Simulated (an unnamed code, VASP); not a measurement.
## One calculation of SnSe, two programs

```
Sn Se
1.0
     0.00000    3.01000    3.01000
     2.96485    0.00000    3.01000
     2.96485    3.01000    0.00000
Sn Se
1 1
Direct
  0.00000 0.00000 0.00000
  0.50000 0.50000 0.50000
```

Change from the starting cell: strain -0.0150 x Voigt [1, 0, 0, 0, 0, 0], atoms carried along.

Alike in both runs: task single point; functional r2SCAN; k mesh 10 × 10 × 10; occupations gaussian, width 0.05 eV; no spin polarisation.

```csv
,VASP,unnamed code
version,VASP 6.6.1,unnamed code
potentials or method,"VASP PAW PBE potentials, release 64 (Sn_d, Se)","scalar-relativistic, plane waves, PAW"
plane-wave cutoff (eV),520,500
valence electrons in the cell,20,30
```

|  | VASP | unnamed code | unnamed code less VASP |
| --- | --- | --- | --- |
| gap on the k mesh at the Fermi level (eV) | 0.48 | 0.48 | 0.000 |
| least direct gap on the mesh (eV) | 0.53 | 0.53 | 0.000 |
| pressure (GPa) | 0.8 | 0.8 | 0.00 |
| traceless stress, the component that is largest in VASP (GPa) | 1.36 | 1.36 | -0.003 |

VASP's potentials were made for PBE, not for r2SCAN. VASP's potentials hold 20 valence electrons a cell and the unnamed code's 30, so a difference there can come from the potentials and not from the codes.

Cost of the runs:

- unnamed code: 14 s of wall time on 1 thread of an Intel Xeon Platinum 8259CL (Skylake/Cascade Lake), started by `dft run input.yaml --threads 1 --pin off --max-ram 2560MiB --backend cpu --events-out ev --progress --plain --runs-dir out`.

Each time is that of a single run on a shared host, so it is rough. A time includes anything else that the run computed. The unnamed code was a development build.
